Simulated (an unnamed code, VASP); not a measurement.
# One calculation of Al3GaAs4, two programs

INCAR

```
PREC     = Accurate       # precision mode
ENCUT    = 600            # plane-wave cutoff, eV
EDIFF    = 1E-6           # SCF threshold, eV
ISMEAR   = 0              # smearing method
SIGMA    = 0.02           # smearing width, eV
LREAL    = False          # projectors in reciprocal space
LASPH    = True           # aspherical terms in the spheres
NELM     = 60             # most SCF steps
ALGO     = Normal         # electronic algorithm
ISIF     = 3              # what is computed and relaxed
LWAVE    = False          # write WAVECAR
LCHARG   = False          # write CHGCAR
GGA      = PS             # functional
IBRION   = 2              # ionic algorithm
NSW      = 100            # ionic steps
EDIFFG   = -0.005         # ionic threshold
```

File KPOINTS:

```
regular mesh
0
Gamma
  6 6 6
```

POSCAR

```
Al3GaAs4
1.0
    5.6629223060      0.0000000000      0.0000000000
    0.0000000000      5.6629223060      0.0000000000
    0.0000000000      0.0000000000      5.6629223060
Al Ga As
3 1 4
Direct
    0.5000000000      0.5000000000      0.0000000000
    0.5000000000      0.0000000000      0.5000000000
    0.0000000000      0.5000000000      0.5000000000
    0.0000000000      0.0000000000      0.0000000000
    0.7498268942      0.7498268942      0.2501731058
    0.7498268942      0.2501731058      0.7498268942
    0.2501731058      0.7498268942      0.7498268942
    0.2501731058      0.2501731058      0.2501731058
```

Input for the unnamed code:

```yaml
crystal:
  lattice:
    - [5.662922306, 0.0, 0.0]
    - [0.0, 5.662922306, 0.0]
    - [0.0, 0.0, 5.662922306]
  atoms:
    - { symbol: Al, position: [0.5, 0.5, 0.0] }
    - { symbol: Al, position: [0.5, 0.0, 0.5] }
    - { symbol: Al, position: [0.0, 0.5, 0.5] }
    - { symbol: Ga, position: [0.0, 0.0, 0.0] }
    - { symbol: As, position: [0.7498268942, 0.7498268942, 0.2501731058] }
    - { symbol: As, position: [0.7498268942, 0.2501731058, 0.7498268942] }
    - { symbol: As, position: [0.2501731058, 0.7498268942, 0.7498268942] }
    - { symbol: As, position: [0.2501731058, 0.2501731058, 0.2501731058] }
basis:
  ecutwfc: 420
kpoints:
  mp_grid: { grid: [6, 6, 6] }
hamiltonian:
  xc: pbesol
scf:
  occupations: { method: gaussian, width: 0.02 }
output:
  forces: true
  stress: true
  eigenvalues: true
  write_density: true
  write_potential: true
  elf: true
  volumetric_format: npy
relax:
  adjacent_minimum: "off"
  f_tol: 0.005
  max_steps: 80
  cell: { stress_tol: 0.05 }
```

Alike in both runs: task relaxation of cell and atoms; functional PBEsol; k mesh 6 × 6 × 6; occupations gaussian, width 0.02 eV; no spin polarisation.

```csv
,VASP,unnamed code
version,VASP 6.6.1,unnamed code
potentials or method,"VASP PAW PBE potentials, release 64 (Al, Ga_d, As)","scalar-relativistic, plane waves, PAW"
plane-wave cutoff (eV),600,420
valence electrons in the cell,42,82
```

The unnamed code gave:

```
gap on the k mesh at the Fermi level, each at its own relaxed structure (eV)  : 1.06
relaxed volume (Å³/atom)                                                      : 22.80
relaxed length of the cell vector where the two differ most in proportion (Å) : 5.671
```

Problem. Which values does VASP return?

Solution. gap on the k mesh at the Fermi level, each at its own relaxed structure (eV): 1.05; relaxed volume (Å³/atom): 22.88; relaxed length of the cell vector where the two differ most in proportion (Å): 5.678.

VASP's potentials were made for PBE, not for PBEsol. VASP's potentials hold 42 valence electrons a cell and the unnamed code's 82, so a difference there can come from the potentials and not from the codes.

How long it took:

- unnamed code: 12 s of wall time on 4 threads of an Intel Xeon Platinum 8488C (Sapphire Rapids), started by `dft run input.yaml --threads 4 --pin off --max-ram 12288MiB --backend cpu --events-out ev --progress --plain --runs-dir out`.

Each time is that of a single run on a shared host, so it is rough. The unnamed code's time covers its whole relaxation, of 3 steps. The unnamed code was a development build. These times show the scale of the cost.
